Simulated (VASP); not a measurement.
Here is a VASP 6.6.1 calculation.

File INCAR:

```
SYSTEM = Nb
PREC = Accurate ; ENCUT = 500
EDIFF = 1E-6 ; ISMEAR = -1
SIGMA = 0.05 ; LREAL = .False.
LASPH = .True. ; NELM = 120
ALGO = Normal ; ISIF = 2
LWAVE = .False. ; LCHARG = .False.
GGA = RP ; NBANDS = 12
GGA_COMPAT = .False.
```

The input KPOINTS:

```
regular mesh
0
Gamma
  6 6 6
  0 0 0
```

POSCAR

```
Nb
1.0
   -1.6639500000      1.6639500000      1.6639500000
    1.6639500000     -1.6639500000      1.6639500000
    1.6639500000      1.6639500000     -1.6639500000
Nb
1
Direct
    0.0000000000      0.0000000000      0.0000000000
```

Potentials or basis: VASP PAW PBE potentials, release 64 (Nb_sv).

Command:

```bash
$ cat potpaw_PBE.64/Nb_sv/POTCAR > POTCAR
$ mpirun -np 1 vasp_std > vasp.out
```

(1) What does it give for the pressure?

(2) Predict the band gap on the k mesh.

Results:

(1) -2.8 GPa.

(2) zero (an odd number of electrons rules out a gap without spin polarisation).

Caveat: the k points lie up to 0.45 Å⁻¹ apart, too coarse for converged energies and pressures of a metal; the PAW data sets were made with another functional, which shifts forces and pressure a little.

The RPBE single point behind this took 7.2 s of wall time on one MPI rank of Intel Xeon 8259CL. The host was shared, so the time is rough.
